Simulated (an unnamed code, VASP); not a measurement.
## K2S: VASP beside the unnamed code

INCAR

```
SYSTEM = K2S
PREC     = Accurate       ! precision mode
ENCUT    = 500            ! plane-wave cutoff, eV
EDIFF    = 1E-6           ! SCF threshold, eV
ISMEAR   = -1             ! smearing method
SIGMA    = 0.05           ! smearing width, eV
LREAL    = .False.        ! projectors in reciprocal space
LASPH    = .True.         ! aspherical terms in the spheres
NELM     = 120            ! most SCF steps
ALGO     = Normal         ! electronic algorithm
ISIF     = 2              ! what is computed and relaxed
LWAVE    = .False.        ! write WAVECAR
LCHARG   = .False.        ! write CHGCAR
GGA      = PS             ! functional
NBANDS   = 19             ! bands
GGA_COMPAT= .False.
```

File KPOINTS:

```
Automatic mesh
0
Gamma
  6 6 6
  0 0 0
```

POSCAR

```
K2S
1.0
    0.0000000000      3.7796430067      3.7796430067
    3.7796430067      0.0000000000      3.7796430067
    3.7796430067      3.7796430067      0.0000000000
K S
2 1
Direct
    0.2500000000      0.2500000000      0.2500000000
    0.7500000000      0.7500000000      0.7500000000
    0.0000000000      0.0000000000      0.0000000000
```

Contents of input.yaml:

```yaml
crystal:
  lattice:
    - [0.0, 3.7796430067, 3.7796430067]
    - [3.7796430067, 0.0, 3.7796430067]
    - [3.7796430067, 3.7796430067, 0.0]
  atoms:
    - { symbol: K, position: [0.25, 0.25, 0.25] }
    - { symbol: K, position: [0.75, 0.75, 0.75] }
    - { symbol: S, position: [0.0, 0.0, 0.0] }
kpoints:
  mp_grid: { grid: [6, 6, 6] }
scf:
  occupations: { method: fermi_dirac, width: 0.05 }
hamiltonian:
  xc: pbesol
  pseudopotentials: { kind: all_electron, lapw: { basis_error: 0.001 } }
output:
  forces: true
  stress: true
  eigenvalues: true
```

Change from the starting cell: volume scaled by 1.06.

Alike in both runs: task single point; functional PBEsol; k mesh 6 × 6 × 6; occupations fermi-dirac, width 0.05 eV; no spin polarisation.

|  | VASP | unnamed code |
| --- | --- | --- |
| version | VASP 6.6.1 | unnamed code |
| potentials or method | VASP PAW PBE potentials, release 64 (K_sv, S), cutoff 500 eV | all-electron LAPW, scalar-relativistic |

```tsv
	VASP	unnamed code	unnamed code less VASP
gap on the k mesh at the Fermi level (eV)	2.13	2.14	+0.001
least direct gap on the mesh (eV)	2.28	2.28	+0.002
pressure (GPa)	-1.4	-1.5	-0.03
```

VASP's potentials were made for PBE, not for PBEsol. The unnamed code ran all-electron here, and VASP with PAW potentials.

Cost of the runs:

- unnamed code: 2.1 s of wall time on 2 threads of an Arm Neoverse V2, started by `dft run input.yaml --threads 2 --pin off --max-ram 8192MiB --backend cpu --events-out ev --progress --plain --runs-dir out`.

Each run was timed once on a host shared with other jobs, which can slow it. A run may also have computed things that aren't shown. The unnamed code was a development build. These times show the scale of the cost.
